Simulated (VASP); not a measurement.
# GaN (an interface model) in VASP: notebook

Runs on GaN (an interface model). Level: PBEsol. Tasks: single point.

Everything below comes from runs of VASP 6.6.1. Logs are shortened: lines on timing, memory, paths and dates and some standing lists are left out, and cuts for length are marked.

## 1. The cell of the first run

The cell holds layers of an interface, 16 atoms: a = 3.181 Å, b = 3.181 Å, c = 20.777 Å, α = 90.00°, β = 90.00°, γ = 120.00°.

## 2. Single point, PBEsol

INCAR reads:

```
PREC = Accurate
ENCUT = 520
EDIFF = 1E-6
ISMEAR = 0
SIGMA = 0.03
LREAL = F
LASPH = T
NELM = 120
ALGO = Normal
ISIF = 2
LWAVE = F
LCHARG = T
GGA = PS
LELF = T
LVHAR = T
NBANDS = 86
GGA_COMPAT = F
```

KPOINTS reads:

```
Automatic mesh
0
Gamma
  8 8 2
```

POSCAR reads:

```
GaN
1.0
    3.1807797956      0.0000000289      0.0000000000
   -1.5903899228      2.7546360924      0.0000000000
    0.0000000000      0.0000000000     20.7767678326
Ga N
8 8
Direct
    0.0000000000      0.0000000000     -0.0000000120
    0.3333333333      0.6666666667      0.1249999700
    0.6666666667      0.3333333333      0.2499999519
    0.0000000000      0.0000000000      0.3749999579
    0.3333333333      0.6666666667      0.4999999880
    0.0000000000      0.0000000000      0.6249999700
    0.6666666667      0.3333333333      0.7499999519
    0.3333333333      0.6666666667      0.8749999579
    0.0000000000      0.0000000000      0.0937499745
    0.3333333333      0.6666666667      0.2187499564
    0.6666666667      0.3333333333      0.3437499624
    0.0000000000      0.0000000000      0.4687499685
    0.3333333333      0.6666666667      0.5937499745
    0.0000000000      0.0000000000      0.7187499564
    0.6666666667      0.3333333333      0.8437499624
    0.3333333333      0.6666666667      0.9687499685
```

Potentials or basis: VASP PAW PBE potentials, release 64 (Ga_d, N).

On the command line:

```sh
$ cat potpaw_PBE.64/Ga_d/POTCAR potpaw_PBE.64/N/POTCAR > POTCAR
$ mpirun -np 1 vasp_std > vasp.out
```

OUTCAR:

```text
PREC = Accurate
   ENCUT = 520
   EDIFF = 1E-6
   ISMEAR = 0
   LREAL = F
   LASPH = T
   NELM = 120
   ISIF = 2
   GGA = PS

 ion  position               nearest neighbor table
   1  0.000  0.000  1.000-   9 1.95  16 1.95  16 1.95  16 1.95
   2  0.333  0.667  0.125-  10 1.95   9 1.95   9 1.95   9 1.95
   3  0.667  0.333  0.250-  10 1.95  10 1.95  10 1.95  11 1.95
   4  0.000  0.000  0.375-  11 1.95  11 1.95  11 1.95  12 1.95
   5  0.333  0.667  0.500-  13 1.95  12 1.95  12 1.95  12 1.95
   6  0.000  0.000  0.625-  14 1.95  13 1.95  13 1.95  13 1.95
[... 8 lines left out ...]
  15  0.667  0.333  0.844-   8 1.95   8 1.95   8 1.95   7 1.95
  16  0.333  0.667  0.969-   1 1.95   1 1.95   1 1.95   8 1.95

  LATTYP: Found a hexagonal cell.
 ALAT       =     3.1807797956
 C/A-ratio  =     6.5319730279

  Lattice vectors:

 A1 = (   3.1807797956,   0.0000000289,   0.0000000000)
 A2 = (  -1.5903899228,   2.7546360924,   0.0000000000)
 A3 = (   0.0000000000,   0.0000000000,  20.7767678326)

Analysis of symmetry for initial positions (statically):
=====================================================================
 Subroutine PRICEL returns:
 Original cell was already a primitive cell.

 Routine SETGRP: Setting up the symmetry group for a
 hexagonal supercell.

 Subroutine GETGRP returns: Found 12 space group operations
 (whereof  6 operations were pure point group operations)
 out of a pool of 24 trial point group operations.

The static configuration has the point symmetry C_3v.
 The point group associated with its full space group is C_6v.

Analysis of symmetry for dynamics (positions and initial velocities):
=====================================================================
 Subroutine PRICEL returns:
 Original cell was already a primitive cell.

 Routine SETGRP: Setting up the symmetry group for a
 hexagonal supercell.

 Subroutine GETGRP returns: Found 12 space group operations
 (whereof  6 operations were pure point group operations)
 out of a pool of 24 trial point group operations.

The dynamic configuration has the point symmetry C_3v.
 The point group associated with its full space group is C_6v.

 Subroutine INISYM returns: Found 12 space group operations
 (whereof  6 operations are pure point group operations),
 and found     1 'primitive' translations

----------------------------------------------------------------------------------------

                                     Primitive cell

  volume of cell :     182.0438

  direct lattice vectors                    reciprocal lattice vectors
     3.180779796  0.000000029  0.000000000     0.314388313  0.181512181  0.000000000
    -1.590389923  2.754636092  0.000000000    -0.000000003  0.363024356  0.000000000
     0.000000000  0.000000000 20.776767833     0.000000000  0.000000000  0.048130682

  length of vectors
     3.180779796  3.180779796 20.776767833     0.363024356  0.363024356  0.048130682

  position of ions in fractional coordinates (direct lattice)
     0.000000000  0.000000000  0.999999988
     0.333333333  0.666666667  0.124999970
     0.666666667  0.333333333  0.249999952
     0.000000000  0.000000000  0.374999958
     0.333333333  0.666666667  0.499999988
     0.000000000  0.000000000  0.624999970
[... 8 lines left out ...]
     0.666666667  0.333333333  0.843749962
     0.333333333  0.666666667  0.968749968

  ion indices of the primitive-cell ions
   primitive index   ion index
                 1           1
                 2           2
                 3           3
                 4           4
                 5           5
                 6           6
[... 8 lines left out ...]
                15          15
                16          16

----------------------------------------------------------------------------------------

 KPOINTS: Automatic mesh

Automatic generation of k-mesh.
 Grid dimensions read from file:
 generate k-points for:    8    8    2

 Generating k-lattice:

  Cartesian coordinates                     Fractional coordinates (reciprocal lattice)
     0.039298539  0.022689023  0.000000000     0.125000000  0.000000000  0.000000000
    -0.000000000  0.045378045  0.000000000     0.000000000  0.125000000  0.000000000
     0.000000000  0.000000000  0.024065341     0.000000000  0.000000000  0.500000000

  Length of vectors
     0.045378045  0.045378045  0.024065341

  Shift w.r.t. Gamma in fractional coordinates (k-lattice)
     0.000000000  0.000000000  0.000000000

 Subroutine IBZKPT returns following result:
 ===========================================

 Found     20 irreducible k-points:

 Following reciprocal coordinates:
            Coordinates               Weight
  0.000000  0.000000  0.000000      1.000000
  0.125000 -0.000000  0.000000      6.000000
  0.250000 -0.000000  0.000000      6.000000
  0.375000  0.000000  0.000000      6.000000
  0.500000 -0.000000  0.000000      3.000000
  0.125000  0.125000  0.000000      6.000000
[... 12 lines left out ...]
  0.250000  0.250000  0.500000      6.000000
  0.375000  0.250000  0.500000      6.000000
   k-points           NKPTS =     20   k-points in BZ     NKDIM =     20   number of bands    NBANDS=     86
   number of dos      NEDOS =    301   number of ions     NIONS =     16
   total plane-waves  NPLWV =  92160
   dimension x,y,z NGX =    24 NGY =   24 NGZ =  160
   dimension x,y,z NGXF=    48 NGYF=   48 NGZF=  320
   ions per type =               8   8
   NGX,Y,Z   is equivalent  to a cutoff of  12.54, 12.54, 12.80 a.u.
   NGXF,Y,Z  is equivalent  to a cutoff of  25.09, 25.09, 25.60 a.u.
 SYSTEM =  unknown system
   PREC   = accura    normal or accurate (medium, high low for compatibility)
   ISTART =      0    job   : 0-new  1-cont  2-samecut
   ICHARG =      2    charge: 1-file 2-atom 10-const
   ISPIN  =      1    spin polarized calculation?
   LNONCOLLINEAR =      F non collinear calculations
   LSORBIT =      F    spin-orbit coupling
   LASPH  =      T    aspherical Exc in radial PAW
   ENCUT  =  520.0 eV  38.22 Ry    6.18 a.u.   5.91  5.91 38.63*2*pi/ulx,y,z
   NELM   =    120;   NELMIN=  2; NELMDL= -5     # of ELM steps
   EDIFF  = 0.1E-05   stopping-criterion for ELM
   LREAL  =      F    real-space projection
[... 7 lines left out ...]
   TEBEG  =    0.0;   TEEND  =   0.0 temperature during run
   PSTRESS=    0.0 pullay stress
   NELECT =     144.0000    total number of electrons
   NUPDOWN=      -1.0000    fix difference up-down
   EMIN   =  10.00;   EMAX   =-10.00  energy-range for DOS
   EFERMI =   0.00;   METHOD = LEGACY
   ISMEAR =     0;   SIGMA  =   0.03  broadening in eV -4-tet -1-fermi 0-gaus
   EFERMI_NEDOS =   21; number of points for ismear=-14 and -15
   IALGO  =     38    algorithm
   IMIX   =      4    mixing-type and parameters
     AMIX     =   0.40;   BMIX     =  1.00
     AMIX_MAG =   1.60;   BMIX_MAG =  1.00
  volume/ion in A,a.u.               =      11.38        76.78
  Fermi-wavevector in a.u.,A,eV,Ry     =   1.514039  2.861119 31.188825  2.292314
  Thomas-Fermi vector in A             =   2.623750
   LORBIT       =      0    0 simple, 1 ext, 2 COOP (PROOUT), +10 PAW based schemes
   GGA     = PS    functional components
   LHFCALC =     F    Hartree Fock is set to
   AEXX    =    0.0000 exact exchange contribution
   IVDW    =     0    specifies the selected vdW correction
   LEPSILON=     F    determine dielectric tensor
   LRPA    =     F    only Hartree local field effects (RPA)
 non-spin polarized calculation
 Gauss-broadening in eV      SIGMA  =   0.03
  energy-cutoff  :      520.00
  volume of cell :      182.04
 maximum number of plane-waves:      4944
 NGX is ok and might be reduce to    24
   NGX = 11   NGY = 11   NGZ = 77

 number of electron     143.9999962 magnetization

 Free energy of the ion-electron system (eV)
  ---------------------------------------------------
  ext. energy  EPLUGINS =         0.00000000
  ---------------------------------------------------
  free energy    TOTEN  =      -105.00488062 eV

  energy without entropy =     -105.00488062  energy(sigma->0) =     -105.00488062

 E-fermi :   5.4237     XC(G=0): -11.9318

 val. band max:        5.2233420411   @ k =   0.0000   0.0000   0.0000
 cond. band min:       6.9756068528   @ k =   0.0000   0.0000   0.0000
 fundamental gap:      1.7522648117
 Fermi energy:         5.4236673998

 k-point     1 :       0.0000    0.0000    0.0000
  band No.  band energies     occupation
      1     -10.7723      2.00000
      2     -10.6108      2.00000
      3     -10.5807      2.00000
      4     -10.2074      2.00000
      5     -10.1896      2.00000
      6      -9.9093      2.00000
[... 76 lines left out ...]
     83      13.9233      0.00000
     84      13.9235      0.00000

 k-point     2 :       0.1250   -0.0000    0.0000
  band No.  band energies     occupation
      1     -10.6162      2.00000
      2     -10.4693      2.00000
      3     -10.4396      2.00000
      4     -10.1091      2.00000
      5     -10.0923      2.00000
      6      -9.8539      2.00000
[... 1555 lines left out ...]
     83      12.8052      0.00000
     84      12.8061      0.00000

 k-point    20 :       0.3750    0.2500    0.5000
  band No.  band energies     occupation
      1      -9.7169      2.00000
      2      -9.7169      2.00000
      3      -9.6789      2.00000
      4      -9.6789      2.00000
      5      -9.6480      2.00000
      6      -9.6480      2.00000
[... 76 lines left out ...]
     83      12.7094      0.00000
     84      12.7142      0.00000
 [bands above 84 left out]

------------------------ aborting loop because EDIFF is reached ----------------------------------------

  FORCE on cell =-STRESS in cart. coord.  units (eV):
  Direction    XX          YY          ZZ          XY          YZ          ZX
  --------------------------------------------------------------------------------------
  -------------------------------------------------------------------------------------
  Total       -0.1574658     -0.1574658     -0.1468176     -0.0000000      0.0000000      0.0000000
  in kB       -1.3858656     -1.3858656     -1.2921499     -0.0000000      0.0000000      0.0000000
  external PRESSURE =      -1.3546271 kB  Pullay stress =       0.0000000 kB

 VOLUME and BASIS-vectors are now :
 -----------------------------------------------------------------------------
  energy-cutoff  :      520.00
  volume of cell :      182.04
      direct lattice vectors                 reciprocal lattice vectors
     3.180779796  0.000000029  0.000000000     0.314388313  0.181512181  0.000000000
    -1.590389923  2.754636092  0.000000000    -0.000000003  0.363024356  0.000000000
     0.000000000  0.000000000 20.776767833     0.000000000  0.000000000  0.048130682

 POSITION                                       TOTAL-FORCE (eV/Angst)
 -----------------------------------------------------------------------------------
      0.00000      0.00000     20.77677         0.000000      0.000000      0.021041
     -0.00000      1.83642      2.59710        -0.000000      0.000000     -0.051574
      1.59039      0.91821      5.19419        -0.000000      0.000000     -0.022298
      0.00000      0.00000      7.79129        -0.000000      0.000000     -0.022655
     -0.00000      1.83642     10.38838        -0.000000     -0.000000      0.021041
      0.00000      0.00000     12.98548        -0.000000      0.000000     -0.051574
[... 8 lines left out ...]
      1.59039      0.91821     17.53040        -0.000000      0.000000      0.023792
     -0.00000      1.83642     20.12749         0.000000      0.000000      0.000520
 -----------------------------------------------------------------------------------
    total drift:                               -0.000003     -0.000005     -0.000663

  FREE ENERGIE OF THE ION-ELECTRON SYSTEM (eV)
  ---------------------------------------------------
  free  energy   TOTEN  =      -105.0048806169 eV

  energy  without entropy=     -105.0048806169  energy(sigma->0) =     -105.00488062
```

Run time: 8.6 min. Hardware: 1 thread of Oxide Virtual Turin-like, shared host; peak memory 0.36 GiB.

What came out:

| Quantity | Value |
| --- | --- |
| Free energy | -105.0049 eV |
| Pressure | -0.1 GPa |
| Largest force | 0.052 eV/Å |
| Band gap on the k mesh | 1.75 eV |

Forces on the atoms (eV/Å):
```
Ga   0.000  0.000  0.021
Ga   0.000  0.000 -0.052
Ga   0.000  0.000 -0.022
Ga   0.000  0.000 -0.023
Ga   0.000  0.000  0.021
Ga   0.000  0.000 -0.052
Ga   0.000  0.000 -0.022
Ga   0.000  0.000 -0.023
N    0.000  0.000  0.032
N    0.000  0.000  0.020
N    0.000  0.000  0.024
N    0.000  0.000  0.001
N    0.000  0.000  0.032
N    0.000  0.000  0.020
N    0.000  0.000  0.024
N    0.000  0.000  0.001
```

Levels at points of the mesh, in eV from the valence-band top:
| k point | band 69 | band 70 | band 71 | band 72 | band 73 | band 74 | band 75 | band 76 |
| --- | --- | --- | --- | --- | --- | --- | --- | --- |
| (0.00, 0.00, 0.00) | -0.15 | -0.02 | 0.00 | 0.00 | 1.75 | 2.86 | 2.97 | 4.00 |
| (0.50, 0.00, 0.00) | -1.31 | -1.28 | -1.20 | -0.99 | 3.46 | 3.69 | 4.44 | 4.61 |
| (0.00, 0.00, 0.50) | -0.04 | -0.04 | -0.04 | -0.04 | 2.18 | 2.18 | 3.58 | 3.58 |
| (0.50, 0.00, 0.50) | -1.36 | -1.36 | -1.07 | -1.07 | 3.60 | 3.60 | 4.37 | 4.37 |

Caveat: the PAW data sets were made with another functional, which shifts forces and pressure a little.

## 3. Single point, PBEsol

INCAR reads:

```
ALGO = Normal ; EDIFF = 1E-6
ENCUT = 520 ; GGA = PS
GGA_COMPAT = F ; ISIF = 2
ISMEAR = 0 ; LASPH = T
LCHARG = F ; LREAL = F
LWAVE = F ; NBANDS = 86
NELM = 120 ; PREC = Accurate
SIGMA = 0.03
```

KPOINTS reads:

```
k-points
0
Gamma
  8 8 2
```

POSCAR reads:

```
GaN
1.0
    3.1807797652      0.0000000000      0.0000000000
   -1.5903899326      2.7546361331      0.0000000000
    0.0000000000      0.0000000000     20.7767678326
Ga N
8 8
Direct
    0.0000000000      0.0000000000      0.0000000000
    0.3333330000      0.6666670000      0.1249999820
    0.6666670000      0.3333330000      0.2499999639
    0.0000000000      0.0000000000      0.3749999940
    0.3333330000      0.6666670000      0.4999999759
    0.0000000000      0.0000000000      0.6249999579
    0.6666670000      0.3333330000      0.7499999399
    0.3333330000      0.6666670000      0.8749999218
    0.0000000000      0.0000000000      0.0937499865
    0.3333330000      0.6666670000      0.2187499684
    0.6666670000      0.3333330000      0.3437499985
    0.0000000000      0.0000000000      0.4687499805
    0.3333330000      0.6666670000      0.5937499624
    0.0000000000      0.0000000000      0.7187499444
    0.6666670000      0.3333330000      0.8437499263
    0.3333330000      0.6666670000      0.9687499564
```

Potentials or basis: VASP PAW PBE potentials, release 64 (Ga_d, N).

On the command line:

```sh
$ cat potpaw_PBE.64/Ga_d/POTCAR potpaw_PBE.64/N/POTCAR > POTCAR
$ mpirun -np 1 vasp_std > vasp.out
```

Wall time 9.2 min (1 thread of Oxide Virtual Turin-like, shared host); peak memory 0.38 GiB.

The run converged. Its results:

```
Free energy            : -105.0048 eV
Pressure               : -0.3 GPa
Largest force          : 0.052 eV/Å
Band gap on the k mesh : 1.75 eV
```

Forces on the atoms (eV/Å):
```
Ga   0.000  0.000  0.021
Ga   0.000  0.000 -0.052
Ga   0.000  0.000 -0.022
Ga   0.000  0.000 -0.022
Ga   0.000  0.000  0.021
Ga   0.000  0.000 -0.052
Ga   0.000  0.000 -0.022
Ga   0.000  0.000 -0.022
N    0.000  0.000  0.032
N    0.000  0.000  0.020
N    0.000  0.000  0.023
N    0.000  0.000  0.000
N    0.000  0.000  0.032
N    0.000  0.000  0.020
N    0.000  0.000  0.023
N    0.000  0.000  0.000
```

Levels at points of the mesh, in eV from the valence-band top:
| k point | band 69 | band 70 | band 71 | band 72 | band 73 | band 74 | band 75 | band 76 |
| --- | --- | --- | --- | --- | --- | --- | --- | --- |
| (0.00, 0.00, 0.00) | -0.15 | -0.02 | 0.00 | 0.00 | 1.75 | 2.86 | 2.97 | 4.00 |
| (0.50, 0.00, 0.00) | -1.31 | -1.28 | -1.20 | -0.99 | 3.47 | 3.69 | 4.44 | 4.61 |
| (0.00, 0.00, 0.50) | -0.04 | -0.04 | -0.04 | -0.04 | 2.18 | 2.18 | 3.58 | 3.58 |
| (0.50, 0.00, 0.50) | -1.36 | -1.36 | -1.07 | -1.07 | 3.60 | 3.60 | 4.37 | 4.37 |

Caveat: the PAW data sets were made with another functional, which shifts forces and pressure a little.
